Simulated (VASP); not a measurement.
# Cr (Fd-3m) in VASP: further runs, part 2 of 3

VASP 6.6.1.

## Step 3: Single point, r2SCAN

This run uses another cell than the first one, of 16.05 Å³/atom.

POSCAR

```
Cr
1.0
    0.0000000000      2.5227133963      2.5227133963
    2.5227133963      0.0000000000      2.5227133963
    2.5227133963      2.5227133963      0.0000000000
Cr
2
Direct
    0.1250000000      0.1250000000      0.1250000000
    0.8750000000      0.8750000000      0.8750000000
```

INCAR.step1

```
PREC = Accurate
ENCUT = 550
ISMEAR = -1
SIGMA = 0.1
LREAL = False
LASPH = True
NELM = 120
NBANDS = 19
GGA = PE
ALGO = Normal
EDIFF = 1E-5
LWAVE = True
LCHARG = False
GGA_COMPAT = False
```

INCAR.step2

```
PREC = Accurate
ENCUT = 550
EDIFF = 1E-6
ISMEAR = -1
SIGMA = 0.1
LREAL = False
LASPH = True
NELM = 120
ALGO = Normal
ISIF = 2
LWAVE = False
LCHARG = False
METAGGA = R2SCAN
LMIXTAU = True
NBANDS = 19
ISTART = 1
GGA_COMPAT = False
```

KPOINTS

```
regular mesh
0
Gamma
  18 18 18
```

Potentials or basis: VASP PAW PBE potentials, release 64 (Cr_pv).

Started as:

```bash
cat potpaw_PBE.64/Cr_pv/POTCAR > POTCAR
cp INCAR.step1 INCAR
mpirun -np 1 vasp_std > vasp.out
cp INCAR.step2 INCAR
mpirun -np 1 vasp_std > vasp.out
```

OUTCAR:

```text
PREC = Accurate
   ENCUT = 550
   EDIFF = 1E-6
   ISMEAR = -1
   LREAL = False
   LASPH = True
   NELM = 120
   ISIF = 2
   METAGGA = R2SCAN
   ISTART = 1

 ion  position               nearest neighbor table
   1  0.125  0.125  0.125-   2 2.18   2 2.18   2 2.18   2 2.18
   2  0.875  0.875  0.875-   1 2.18   1 2.18   1 2.18   1 2.18

  LATTYP: Found a face centered cubic cell.
 ALAT       =     5.0454267926

  Lattice vectors:

 A1 = (   0.0000000000,   2.5227133963,   2.5227133963)
 A2 = (   2.5227133963,   0.0000000000,   2.5227133963)
 A3 = (   2.5227133963,   2.5227133963,   0.0000000000)

Analysis of symmetry for initial positions (statically):
=====================================================================
 Subroutine PRICEL returns:
 Original cell was already a primitive cell.

 Routine SETGRP: Setting up the symmetry group for a
 face centered cubic supercell.

 Subroutine GETGRP returns: Found 48 space group operations
 (whereof 12 operations were pure point group operations)
 out of a pool of 48 trial point group operations.

The static configuration has the point symmetry D_3d.
 The point group associated with its full space group is O_h .

Analysis of symmetry for dynamics (positions and initial velocities):
=====================================================================
 Subroutine PRICEL returns:
 Original cell was already a primitive cell.

 Routine SETGRP: Setting up the symmetry group for a
 face centered cubic supercell.

 Subroutine GETGRP returns: Found 48 space group operations
 (whereof 12 operations were pure point group operations)
 out of a pool of 48 trial point group operations.

The dynamic configuration has the point symmetry D_3d.
 The point group associated with its full space group is O_h .

 Subroutine INISYM returns: Found 48 space group operations
[... 104 lines left out ...]
   ISYM   =      2    0-nonsym 1-usesym 2-fastsym
   POTIM  = 0.5000    time-step for ionic-motion
   TEBEG  =    0.0;   TEEND  =   0.0 temperature during run
   PSTRESS=    0.0 pullay stress
   NELECT =      24.0000    total number of electrons
   NUPDOWN=      -1.0000    fix difference up-down
   EMIN   =  10.00;   EMAX   =-10.00  energy-range for DOS
   EFERMI =   0.00;   METHOD = LEGACY
   ISMEAR =    -1;   SIGMA  =   0.10  broadening in eV -4-tet -1-fermi 0-gaus
   EFERMI_NEDOS =   21; number of points for ismear=-14 and -15
   IALGO  =     38    algorithm
   IMIX   =      4    mixing-type and parameters
     AMIX     =   0.40;   BMIX     =  1.00
     AMIX_MAG =   1.60;   BMIX_MAG =  1.00
  volume/ion in A,a.u.               =      16.05       108.34
  Fermi-wavevector in a.u.,A,eV,Ry     =   1.485710  2.807584 30.032599  2.207334
  Thomas-Fermi vector in A             =   2.599087
   LORBIT       =      0    0 simple, 1 ext, 2 COOP (PROOUT), +10 PAW based schemes
   METAGGA = R2SCAN    functional components
   LHFCALC =     F    Hartree Fock is set to
   AEXX    =    0.0000 exact exchange contribution
   IVDW    =     0    specifies the selected vdW correction
   LEPSILON=     F    determine dielectric tensor
   LRPA    =     F    only Hartree local field effects (RPA)
 non-spin polarized calculation
  energy-cutoff  :      550.00
  volume of cell :       32.11
 maximum number of plane-waves:       960
   NGX = 13   NGY = 13   NGZ = 13

 number of electron      24.0000020 magnetization

 Free energy of the ion-electron system (eV)
  ---------------------------------------------------
  ext. energy  EPLUGINS =         0.00000000
  ---------------------------------------------------
  free energy    TOTEN  =       -24.97798215 eV

  energy without entropy =      -24.85285725  energy(sigma->0) =      -24.91541970

 E-fermi :   6.5336     XC(G=0): -12.3593

 val. band max:        6.5321097383   @ k =  -0.3333   0.4444   0.1667
 cond. band min:       6.5415876573   @ k =   0.2778   0.0000   0.0000
 fundamental gap:      0.0094779190
 Fermi energy:         6.5336399222

 k-point     1 :       0.0000    0.0000    0.0000
  band No.  band energies     occupation
      1     -37.7322      2.00000
      2     -37.7322      2.00000
      3     -37.7322      2.00000
      4     -36.8177      2.00000
      5     -36.8177      2.00000
      6     -36.8177      2.00000
[... 505 lines left out ...]
      6     -36.7421      2.00000
[... 11 lines left out ...]
     18      11.0858      0.00000
     19      11.1165      0.00000

 [... further k-points ...]
[... 5 lines left out ...]
  --------------------------------------------------------------------------------------
  -------------------------------------------------------------------------------------
  Total        0.2522459      0.2522459      0.2522459     -0.0000000      0.0000000      0.0000000
  in kB       12.5863823     12.5863823     12.5863823     -0.0000000      0.0000000      0.0000000
  external PRESSURE =      12.5863823 kB  Pullay stress =       0.0000000 kB

 VOLUME and BASIS-vectors are now :
 -----------------------------------------------------------------------------
  energy-cutoff  :      550.00
  volume of cell :       32.11
      direct lattice vectors                 reciprocal lattice vectors
     0.000000000  2.522713396  2.522713396    -0.198199288  0.198199288  0.198199288
     2.522713396  0.000000000  2.522713396     0.198199288 -0.198199288  0.198199288
     2.522713396  2.522713396  0.000000000     0.198199288  0.198199288 -0.198199288

 POSITION                                       TOTAL-FORCE (eV/Angst)
 -----------------------------------------------------------------------------------
      0.63068      0.63068      0.63068        -0.000000     -0.000000     -0.000000
      4.41475      4.41475      4.41475         0.000000      0.000000      0.000000
 -----------------------------------------------------------------------------------
    total drift:                                0.000000     -0.000000     -0.000000

  FREE ENERGIE OF THE ION-ELECTRON SYSTEM (eV)
  ---------------------------------------------------
  free  energy   TOTEN  =       -24.9779821540 eV

  energy  without entropy=      -24.8528572534  energy(sigma->0) =      -24.91541970
```

OUTCAR.step1:

```text
PREC = Accurate
   ENCUT = 550
   ISMEAR = -1
   LREAL = False
   LASPH = True
[... 750 lines left out ...]
      0.63068      0.63068      0.63068        -0.000000     -0.000000     -0.000000
      4.41475      4.41475      4.41475         0.000000      0.000000      0.000000
 -----------------------------------------------------------------------------------
    total drift:                                0.000000     -0.000000     -0.000000

  FREE ENERGIE OF THE ION-ELECTRON SYSTEM (eV)
  ---------------------------------------------------
  free  energy   TOTEN  =       -14.7733280508 eV

  energy  without entropy=      -14.6431314855  energy(sigma->0) =      -14.70822977
```

Run time: 8 min. Hardware: 1 thread of Intel Xeon Platinum 8375C at 2.90GHz (Ice Lake), shared host; peak memory 0.24 GiB.

What came out:

```yaml
Free_energy: -24.9780 eV
Pressure: 1.3 GPa
Band_gap_on_the_k_mesh: zero (bands 12 and 13 overlap by 0.72 eV)
```

Caveat: the PAW data sets were made with another functional, which shifts forces and pressure a little; the run has no spin polarisation. Spin polarisation is off, so any magnetic state and its effect on volume and gap are missing.

## Step 4: Relaxation of cell and atoms, r2SCAN

This run uses another cell than the first one, of 16.19 Å³/atom.

POSCAR

```
Cr
1.0
    0.0000000000      2.5297724266      2.5297724266
    2.5297724266      0.0000000000      2.5297724266
    2.5297724266      2.5297724266      0.0000000000
Cr
2
Direct
    0.1250000000      0.1250000000      0.1250000000
    0.8750000000      0.8750000000      0.8750000000
```

INCAR.step1

```
ALGO = Normal
EDIFF = 1E-5
EDIFFG = -0.005
ENCUT = 550
GGA = PE
GGA_COMPAT = F
IBRION = 2
ISIF = 3
ISMEAR = -1
LASPH = T
LCHARG = F
LREAL = F
LWAVE = T
NELM = 120
NELMIN = 4
NSW = 100
PREC = Accurate
SIGMA = 0.1
```

INCAR.step2

```
ALGO = Normal
EDIFF = 1E-7
EDIFFG = -0.01
ENCUT = 550
GGA_COMPAT = F
IBRION = 2
ISIF = 3
ISMEAR = -1
ISTART = 1
LASPH = T
LCHARG = F
LMIXTAU = T
LREAL = F
LWAVE = F
METAGGA = R2SCAN
NELM = 120
NELMIN = 4
NSW = 80
PREC = Accurate
SIGMA = 0.1
```

KPOINTS

```
k-points
0
Gamma
  11 11 11
```

Potentials or basis: VASP PAW PBE potentials, release 64 (Cr_pv).

Started as:

```bash
cat potpaw_PBE.64/Cr_pv/POTCAR > POTCAR
cp INCAR.step1 INCAR
mpirun -np 1 vasp_std > vasp.out
cp INCAR.step2 INCAR
mpirun -np 1 vasp_std > vasp.out
```

OUTCAR:

```text
EDIFF = 1E-7
   EDIFFG = -0.01
   ENCUT = 550
   IBRION = 2
   ISIF = 3
   ISMEAR = -1
   ISTART = 1
   LASPH = T
   LREAL = F
   METAGGA = R2SCAN
   NELM = 120
   NELMIN = 4
   NSW = 80
   PREC = Accurate

 ion  position               nearest neighbor table
   1  0.125  0.125  0.125-   2 2.19   2 2.19   2 2.19   2 2.19
   2  0.875  0.875  0.875-   1 2.19   1 2.19   1 2.19   1 2.19

  LATTYP: Found a face centered cubic cell.
 ALAT       =     5.0595448532

  Lattice vectors:

 A1 = (   0.0000000000,   2.5297724266,   2.5297724266)
 A2 = (   2.5297724266,   0.0000000000,   2.5297724266)
 A3 = (   2.5297724266,   2.5297724266,   0.0000000000)

Analysis of symmetry for initial positions (statically):
=====================================================================
 Subroutine PRICEL returns:
 Original cell was already a primitive cell.

 Routine SETGRP: Setting up the symmetry group for a
 face centered cubic supercell.

 Subroutine GETGRP returns: Found 48 space group operations
 (whereof 12 operations were pure point group operations)
 out of a pool of 48 trial point group operations.

[... 167 lines left out ...]

  FORCE on cell =-STRESS in cart. coord.  units (eV):
  Direction    XX          YY          ZZ          XY          YZ          ZX
  --------------------------------------------------------------------------------------
  -------------------------------------------------------------------------------------
  Total        0.0710646      0.0710646      0.0710646     -0.0000000     -0.0000000     -0.0000000
  in kB        3.5163310      3.5163310      3.5163310     -0.0000000     -0.0000000     -0.0000000
  external PRESSURE =       3.5163310 kB  Pullay stress =       0.0000000 kB
[... 59 lines left out ...]
--------------------------------------- Ionic step        3  -------------------------------------------

 number of electron      24.0000021 magnetization

 Free energy of the ion-electron system (eV)
  ---------------------------------------------------
  ext. energy  EPLUGINS =         0.00000000
  ---------------------------------------------------
  free energy    TOTEN  =       -24.97959885 eV

  energy without entropy =      -24.85305018  energy(sigma->0) =      -24.91632451

 E-fermi :   6.4062     XC(G=0): -12.2931

 val. band max:        6.4014833470   @ k =   0.3636   0.1818   0.0000
 cond. band min:       6.4130293193   @ k =   0.3636   0.2727   0.0909
 fundamental gap:      0.0115459723
 Fermi energy:         6.4061908631

 k-point     1 :       0.0000    0.0000    0.0000
  band No.  band energies     occupation
      1     -37.8472      2.00000
      2     -37.8472      2.00000
      3     -37.8472      2.00000
      4     -36.9592      2.00000
      5     -36.9592      2.00000
      6     -36.9592      2.00000
[... 433 lines left out ...]
      3     -37.7873      2.00000
      4     -37.0301      2.00000
      5     -36.8962      2.00000
      6     -36.8326      2.00000
[... 8 lines left out ...]
     15       8.1461      0.00000
     16       9.3264      0.00000

 [... further k-points ...]
[... 5 lines left out ...]
  --------------------------------------------------------------------------------------
  -------------------------------------------------------------------------------------
  Total       -0.0024698     -0.0024698     -0.0024698     -0.0000000      0.0000000      0.0000000
  in kB       -0.1218038     -0.1218038     -0.1218038     -0.0000000      0.0000000      0.0000000
  external PRESSURE =      -0.1218038 kB  Pullay stress =       0.0000000 kB
[... 17 lines left out ...]
  FREE ENERGIE OF THE ION-ELECTRON SYSTEM (eV)
  ---------------------------------------------------
  free  energy   TOTEN  =       -24.9795988492 eV

  energy  without entropy=      -24.8530501762  energy(sigma->0) =      -24.91632451

 reached required accuracy - stopping structural energy minimisation
```

OUTCAR.step1:

```text
EDIFF = 1E-5
   EDIFFG = -0.005
   ENCUT = 550
   GGA = PE
   IBRION = 2
   ISIF = 3
   ISMEAR = -1
   LASPH = T
   LREAL = F
[... 962 lines left out ...]
  -------------------------------------------------------------------------------------
  Total       -0.0035971     -0.0035971     -0.0035971      0.0000000      0.0000000      0.0000000
  in kB       -0.1733317     -0.1733317     -0.1733317      0.0000000      0.0000000      0.0000000
  external PRESSURE =      -0.1733317 kB  Pullay stress =       0.0000000 kB
[... 17 lines left out ...]
  FREE ENERGIE OF THE ION-ELECTRON SYSTEM (eV)
  ---------------------------------------------------
  free  energy   TOTEN  =       -14.7866379011 eV

  energy  without entropy=      -14.6507857373  energy(sigma->0) =      -14.71871182

 reached required accuracy - stopping structural energy minimisation
```

Run time: 7.8 min. Hardware: 1 thread of Intel Xeon Platinum 8375C at 2.90GHz (Ice Lake), shared host; peak memory 0.18 GiB.

What came out:

| Item | Value |
| --- | --- |
| Free energy | -24.9796 eV |
| Relaxed volume | 16.24 Å³/atom |
| Relaxed cell | a = 3.582 Å, b = 3.582 Å, c = 3.582 Å, α = 60.00°, β = 60.00°, γ = 60.00° |
| Space group after relaxing (to 0.1 Å) | Fd-3m (No. 227) |
| Energy gained by relaxing | 0.1 meV/atom |
| Ionic steps | 3 |
| Pressure after relaxing | 0.0 GPa |
| Band gap on the k mesh | zero (bands 12 and 13 overlap by 0.75 eV) |

Step by step:
| step | energy change (eV) | largest force (eV/Å) | pressure (GPa) | volume (Å³) |
| --- | --- | --- | --- | --- |
| 1 | 0.0000 | 0.0000 | 0.35 | 32.38 |
| 2 | -0.0001 | 0.0000 | -0.20 | 32.55 |
| 3 | -0.0001 | 0.0000 | -0.01 | 32.49 |

Final structure:
```xyz
2
Lattice="0.0000 2.5326 2.5326 2.5326 0.0000 2.5326 2.5326 2.5326 0.0000" Properties=species:S:1:pos:R:3 pbc="T T T"
Cr    0.6331    0.6331    0.6331
Cr    4.4320    4.4320    4.4320
```

Levels at points of the mesh, in eV from the Fermi level:
| k point | band 10 | band 11 | band 12 | band 13 | band 14 | band 15 |
| --- | --- | --- | --- | --- | --- | --- |
| (0.00, 0.00, 0.00) | -1.18 | -1.18 | -1.18 | 1.19 | 1.19 | 1.19 |

Caveat: the PAW data sets were made with another functional, which shifts forces and pressure a little; the run has no spin polarisation.

(Continued in part 3 of 3.)

The gap in the log of VASP goes by the Fermi energy; the results here count the filled bands.